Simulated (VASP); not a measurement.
Input of a VASP 6.6.1 run:

Contents of POSCAR:

```
CsMgBiO3
1.0
    3.1176745776      1.7999902566      3.4830071822
   -3.1176745776      1.7999902566      3.4830071822
    0.0000000000     -3.5999805133      3.4830071822
Bi Cs Mg O
1 1 1 3
Direct
    0.5586059189      0.5586059189      0.5586059189
    0.9205151708      0.9205151708      0.9205151708
    0.2896473430      0.2896473430      0.2896473430
    0.9867425659      0.4971417407      0.4971417407
    0.4971417407      0.4971417407      0.9867425659
    0.4971417407      0.9867425659      0.4971417407
```

File INCAR.step1:

```
SYSTEM = CsMgBiO3
ALGO = Normal
EDIFF = 1E-5
ENCUT = 920
GGA = PE
GGA_COMPAT = .FALSE.
ISMEAR = -1
LASPH = .TRUE.
LCHARG = .FALSE.
LREAL = .FALSE.
LWAVE = .TRUE.
NBANDS = 35
NELM = 120
PREC = Accurate
SIGMA = 0.05
```

Contents of INCAR.step2:

```
SYSTEM = CsMgBiO3
ALGO = Normal
EDIFF = 1E-6
ENCUT = 920
GGA_COMPAT = .FALSE.
ISIF = 2
ISMEAR = -1
ISTART = 1
LASPH = .TRUE.
LCHARG = .TRUE.
LELF = .TRUE.
LMIXTAU = .TRUE.
LREAL = .FALSE.
LVHAR = .TRUE.
LWAVE = .FALSE.
METAGGA = R2SCAN
NBANDS = 35
NELM = 120
PREC = Accurate
SIGMA = 0.05
```

Contents of KPOINTS:

```
k-points
0
G
  6 6 6
  0 0 0
```

Potentials or basis: VASP PAW PBE potentials, release 64 (Bi_d, Cs_sv, Mg_sv, O).

Run with:

```bash
$ cat potpaw_PBE.64/Bi_d/POTCAR potpaw_PBE.64/Cs_sv/POTCAR potpaw_PBE.64/Mg_sv/POTCAR potpaw_PBE.64/O/POTCAR > POTCAR
$ cp INCAR.step1 INCAR
$ mpirun -np 1 vasp_std > vasp.out
$ cp INCAR.step2 INCAR
$ mpirun -np 1 vasp_std > vasp.out
```

What does it give for the pressure?

5.5 GPa.

Estimate the largest force.

0.170 eV/Å.

Estimate the band gap on the k mesh.

2.48 eV (least direct gap 2.53 eV).

Stress tensor (GPa, compression positive):
```
5.63 0.00 0.00
0.00 5.63 0.00
0.00 0.00 5.29
```

Caveat: the cell stands under pressure; the PAW data sets were made with another functional, which shifts forces and pressure a little; spin-orbit coupling is left out, which moves the levels of the heavy elements. A k mesh can miss the band edges.

Run time: the r2SCAN single point behind this (6 atoms in its input) took 9.8 min of wall time on one MPI rank of Intel Xeon 6975P-C (Granite Rapids). The host was shared with other jobs.
